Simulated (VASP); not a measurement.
# Si (Fd-3m) in VASP: single point with PBE

Aim: the single point of Si with PBE.

Everything below comes from runs of VASP 6.6.1. Logs are shortened: lines on timing, memory, paths and dates and some standing lists are left out, and cuts for length are marked.

## 1. The cell of the first run

Symmetry: Fd-3m, No. 227, cubic system. Conventional cell: a = 5.470 Å, b = 5.470 Å, c = 5.470 Å, α = 90.00°, β = 90.00°, γ = 90.00°. Si (site symmetry -43m) has 4 Si at 2.37 Å within 3.1 Å.

## 2. Single point, PBE

File INCAR:

```
SYSTEM = Si
  ALGO = Normal
  EDIFF = 1E-6
  ENCUT = 500
  GGA = PE
  GGA_COMPAT = .FALSE.
  ISIF = 2
  ISMEAR = -1
  ISYM = 0
  LASPH = .TRUE.
  LCHARG = .FALSE.
  LREAL = .FALSE.
  LWAVE = .FALSE.
  NBANDS = 11
  NELM = 120
  PREC = Accurate
  SIGMA = 0.01
```

File KPOINTS:

```
Automatic mesh
0
Gamma
  8 8 8
  0.5 0.5 0.5
```

File POSCAR:

```
Si
1.0
    0.0000000000      2.7350069750      2.7350069750
    2.7350069750      0.0000000000      2.7350069750
    2.7350069750      2.7350069750      0.0000000000
Si
2
Direct
    0.7500000000      0.7500000000      0.7500000000
    0.5000000000      0.5000000000      0.5000000000
```

Potentials or basis: VASP PAW PBE potentials, release 64 (Si).

Run with:

```
$ cat potpaw_PBE.64/Si/POTCAR > POTCAR
$ mpirun -np 1 vasp_std > vasp.out
```

OUTCAR:

```text
SYSTEM = Si
   EDIFF = 1E-6
   ENCUT = 500
   GGA = PE
   ISIF = 2
   ISMEAR = -1
   ISYM = 0
   LASPH = .TRUE.
   LREAL = .FALSE.
   NELM = 120
   PREC = Accurate

 ion  position               nearest neighbor table
   1  0.750  0.750  0.750-   2 2.37   2 2.37   2 2.37   2 2.37
   2  0.500  0.500  0.500-   1 2.37   1 2.37   1 2.37   1 2.37

IMPORTANT INFORMATION: All symmetrisations will be switched off!
NOSYMM: (Re-)initialisation of all symmetry stuff for point group C_1.

----------------------------------------------------------------------------------------

                                     Primitive cell

  volume of cell :      40.9171

  direct lattice vectors                    reciprocal lattice vectors
     0.000000000  2.735006975  2.735006975    -0.182814890  0.182814890  0.182814890
     2.735006975  0.000000000  2.735006975     0.182814890 -0.182814890  0.182814890
     2.735006975  2.735006975  0.000000000     0.182814890  0.182814890 -0.182814890

  length of vectors
     3.867883957  3.867883957  3.867883957     0.316644678  0.316644678  0.316644678

  position of ions in fractional coordinates (direct lattice)
     0.750000000  0.750000000  0.750000000
     0.500000000  0.500000000  0.500000000

  ion indices of the primitive-cell ions
   primitive index   ion index
                 1           1
                 2           2

----------------------------------------------------------------------------------------

 KPOINTS: Automatic mesh

Automatic generation of k-mesh.
 Grid dimensions read from file:
 generate k-points for:    8    8    8

 Generating k-lattice:

  Cartesian coordinates                     Fractional coordinates (reciprocal lattice)
    -0.022851861  0.022851861  0.022851861     0.125000000  0.000000000  0.000000000
     0.022851861 -0.022851861  0.022851861     0.000000000  0.125000000  0.000000000
     0.022851861  0.022851861 -0.022851861     0.000000000  0.000000000  0.125000000

  Length of vectors
     0.039580585  0.039580585  0.039580585

  Shift w.r.t. Gamma in fractional coordinates (k-lattice)
     0.500000000  0.500000000  0.500000000

 Subroutine IBZKPT returns following result:
 ===========================================

 Found   1024 irreducible k-points:

 Following reciprocal coordinates:
            Coordinates               Weight
  0.062500  0.062500  0.062500      2.000000
  0.062500  0.000000  0.000000      2.000000
  0.000000  0.000000 -0.062500      2.000000
  0.000000  0.062500  0.000000      2.000000
  0.187500  0.062500  0.062500      2.000000
  0.062500  0.187500  0.062500      2.000000
[... 16 lines left out ...]
  0.000000  0.250000 -0.062500      2.000000
  0.250000  0.000000 -0.062500      2.000000
 [... further k-points ...]
   k-points           NKPTS =   1024   k-points in BZ     NKDIM =   1024   number of bands    NBANDS=     11
   number of dos      NEDOS =    301   number of ions     NIONS =      2
   total plane-waves  NPLWV =  21952
   dimension x,y,z NGX =    28 NGY =   28 NGZ =   28
   dimension x,y,z NGXF=    56 NGYF=   56 NGZF=   56
   ions per type =               2
   NGX,Y,Z   is equivalent  to a cutoff of  12.03, 12.03, 12.03 a.u.
   NGXF,Y,Z  is equivalent  to a cutoff of  24.07, 24.07, 24.07 a.u.
 SYSTEM =  Si
   PREC   = accura    normal or accurate (medium, high low for compatibility)
   ISTART =      0    job   : 0-new  1-cont  2-samecut
   ICHARG =      2    charge: 1-file 2-atom 10-const
   ISPIN  =      1    spin polarized calculation?
   LNONCOLLINEAR =      F non collinear calculations
   LSORBIT =      F    spin-orbit coupling
   LASPH  =      T    aspherical Exc in radial PAW
   ENCUT  =  500.0 eV  36.75 Ry    6.06 a.u.   7.05  7.05  7.05*2*pi/ulx,y,z
   NELM   =    120;   NELMIN=  2; NELMDL= -5     # of ELM steps
   EDIFF  = 0.1E-05   stopping-criterion for ELM
   LREAL  =      F    real-space projection
   EDIFFG = 0.1E-04   stopping-criterion for IOM
   NSW    =      0    number of steps for IOM
   IBRION =     -1    ionic relax: 0-MD 1-quasi-New 2-CG
   NFREE  =      0    steps in history (QN), initial steepest desc. (CG)
   ISIF   =      2    stress and relaxation
   ISYM   =      0    0-nonsym 1-usesym 2-fastsym
   POTIM  = 0.5000    time-step for ionic-motion
   TEBEG  =    0.0;   TEEND  =   0.0 temperature during run
   PSTRESS=    0.0 pullay stress
   NELECT =       8.0000    total number of electrons
   NUPDOWN=      -1.0000    fix difference up-down
   EMIN   =  10.00;   EMAX   =-10.00  energy-range for DOS
   EFERMI =   0.00;   METHOD = LEGACY
   ISMEAR =    -1;   SIGMA  =   0.01  broadening in eV -4-tet -1-fermi 0-gaus
   EFERMI_NEDOS =   21; number of points for ismear=-14 and -15
   IALGO  =     38    algorithm
   IMIX   =      4    mixing-type and parameters
     AMIX     =   0.40;   BMIX     =  1.00
     AMIX_MAG =   1.60;   BMIX_MAG =  1.00
  volume/ion in A,a.u.               =      20.46       138.06
  Fermi-wavevector in a.u.,A,eV,Ry     =   0.950174  1.795568 12.283752  0.902830
  Thomas-Fermi vector in A             =   2.078526
   LORBIT       =      0    0 simple, 1 ext, 2 COOP (PROOUT), +10 PAW based schemes
   GGA     = PE    functional components
   LHFCALC =     F    Hartree Fock is set to
   AEXX    =    0.0000 exact exchange contribution
   IVDW    =     0    specifies the selected vdW correction
   LEPSILON=     F    determine dielectric tensor
   LRPA    =     F    only Hartree local field effects (RPA)
 non-spin polarized calculation
  energy-cutoff  :      500.00
  volume of cell :       40.92
 maximum number of plane-waves:      1047
   NGX = 15   NGY = 15   NGZ = 15

 number of electron       8.0000000 magnetization

 Free energy of the ion-electron system (eV)
  ---------------------------------------------------
  ext. energy  EPLUGINS =         0.00000000
  ---------------------------------------------------
  free energy    TOTEN  =       -10.84990919 eV

  energy without entropy =      -10.84990919  energy(sigma->0) =      -10.84990919

 E-fermi :   5.7460     XC(G=0):  -9.3249

 val. band max:        5.5262107174   @ k =   0.0000   0.0625   0.0000
 cond. band min:       6.3807218249   @ k =  -0.4375   0.0000   0.5000
 fundamental gap:      0.8545111074
 Fermi energy:         5.7459551629

 k-point     1 :       0.0625    0.0625    0.0625
  band No.  band energies     occupation
      1      -6.1509      2.00000
      2       5.0774      2.00000
      3       5.5262      2.00000
      4       5.5262      2.00000
      5       8.2040      0.00000
      6       8.2865      0.00000
      7       8.2865      0.00000
      8       9.1414      0.00000
      9      13.1557      0.00000
     10      13.1557      0.00000
     11      13.7021      0.00000

 k-point     2 :       0.0625    0.0000    0.0000
  band No.  band energies     occupation
      1      -6.1509      2.00000
      2       5.0774      2.00000
      3       5.5262      2.00000
      4       5.5262      2.00000
      5       8.2040      0.00000
      6       8.2865      0.00000
      7       8.2865      0.00000
      8       9.1414      0.00000
      9      13.1557      0.00000
     10      13.1557      0.00000
     11      13.7021      0.00000

 k-point     3 :       0.0000    0.0000   -0.0625
  band No.  band energies     occupation
      1      -6.1509      2.00000
      2       5.0774      2.00000
      3       5.5262      2.00000
      4       5.5262      2.00000
      5       8.2040      0.00000
      6       8.2865      0.00000
      7       8.2865      0.00000
      8       9.1414      0.00000
      9      13.1557      0.00000
     10      13.1557      0.00000
     11      13.7021      0.00000

 k-point     4 :       0.0000    0.0625    0.0000
  band No.  band energies     occupation
      1      -6.1509      2.00000
      2       5.0774      2.00000
      3       5.5262      2.00000
      4       5.5262      2.00000
      5       8.2040      0.00000
      6       8.2865      0.00000
      7       8.2865      0.00000
      8       9.1414      0.00000
      9      13.1557      0.00000
     10      13.1557      0.00000
     11      13.7021      0.00000

 k-point     5 :       0.1875    0.0625    0.0625
  band No.  band energies     occupation
      1      -5.8848      2.00000
      2       3.5782      2.00000
      3       4.7261      2.00000
      4       5.4094      2.00000
      5       8.2556      0.00000
      6       8.5295      0.00000
      7       8.8179      0.00000
      8      10.6115      0.00000
      9      12.3425      0.00000
     10      13.1213      0.00000
     11      14.6391      0.00000
[... 211 lines left out ...]
 k-point    21 :       0.3125    0.2500    0.2500
  band No.  band energies     occupation
      1      -5.2426      2.00000
      2       1.3672      2.00000
      3       4.2414      2.00000
      4       4.9510      2.00000
      5       7.8088      0.00000
      6       9.0188      0.00000
      7       9.3025      0.00000
      8      12.1485      0.00000
      9      12.3840      0.00000
     10      14.0513      0.00000
     11      14.7442      0.00000

 k-point    22 :       0.0625   -0.2500    0.0000
  band No.  band energies     occupation
      1      -5.2426      2.00000
      2       1.3672      2.00000
      3       4.2414      2.00000
      4       4.9510      2.00000
      5       7.8088      0.00000
      6       9.0188      0.00000
      7       9.3025      0.00000
      8      12.1485      0.00000
      9      12.3840      0.00000
     10      14.0513      0.00000
     11      14.7442      0.00000

 k-point    23 :       0.0000    0.2500   -0.0625
  band No.  band energies     occupation
      1      -5.2426      2.00000
      2       1.3672      2.00000
      3       4.2414      2.00000
      4       4.9510      2.00000
      5       7.8088      0.00000
      6       9.0188      0.00000
      7       9.3025      0.00000
      8      12.1485      0.00000
      9      12.3840      0.00000
     10      14.0513      0.00000
     11      14.7442      0.00000

 k-point    24 :       0.2500    0.0000   -0.0625
  band No.  band energies     occupation
      1      -5.2426      2.00000
      2       1.3672      2.00000
      3       4.2414      2.00000
      4       4.9510      2.00000
      5       7.8088      0.00000
      6       9.0188      0.00000
      7       9.3025      0.00000
      8      12.1485      0.00000
      9      12.3840      0.00000
     10      14.0513      0.00000
     11      14.7442      0.00000

 [... further k-points ...]

------------------------ aborting loop because EDIFF is reached ----------------------------------------

  FORCE on cell =-STRESS in cart. coord.  units (eV):
  Direction    XX          YY          ZZ          XY          YZ          ZX
  --------------------------------------------------------------------------------------
  -------------------------------------------------------------------------------------
  Total       -0.0166703     -0.0166701     -0.0166699     -0.0000014     -0.0000000     -0.0000035
  in kB       -0.6527514     -0.6527455     -0.6527381     -0.0000558     -0.0000011     -0.0001383
  external PRESSURE =      -0.6527450 kB  Pullay stress =       0.0000000 kB

 VOLUME and BASIS-vectors are now :
 -----------------------------------------------------------------------------
  energy-cutoff  :      500.00
  volume of cell :       40.92
      direct lattice vectors                 reciprocal lattice vectors
     0.000000000  2.735006975  2.735006975    -0.182814890  0.182814890  0.182814890
     2.735006975  0.000000000  2.735006975     0.182814890 -0.182814890  0.182814890
     2.735006975  2.735006975  0.000000000     0.182814890  0.182814890 -0.182814890

 POSITION                                       TOTAL-FORCE (eV/Angst)
 -----------------------------------------------------------------------------------
      4.10251      4.10251      4.10251         0.000000      0.000000     -0.000000
      2.73501      2.73501      2.73501        -0.000000     -0.000000      0.000000
 -----------------------------------------------------------------------------------
    total drift:                               -0.000000     -0.000000      0.000000

  FREE ENERGIE OF THE ION-ELECTRON SYSTEM (eV)
  ---------------------------------------------------
  free  energy   TOTEN  =       -10.8499091889 eV

  energy  without entropy=      -10.8499091889  energy(sigma->0) =      -10.84990919
```

It took 5.3 min on 1 thread of Intel Xeon (Emerald Rapids), shared host; peak memory 0.42 GiB.

Results:

```yaml
Free_energy: -10.8499 eV
Pressure: -0.1 GPa
Band_gap_on_the_k_mesh: 0.85 eV (least direct gap 2.65 eV)
```

Levels at points of the mesh, in eV from the valence-band top:
```tsv
k point	band 1	band 2	band 3	band 4	band 5	band 6	band 7	band 8
(0.06, 0.06, 0.06)	-11.68	-0.45	0.00	0.00	2.68	2.76	2.76	3.62
```

Caveat: a shifted mesh leaves out Γ, where band edges can lie.
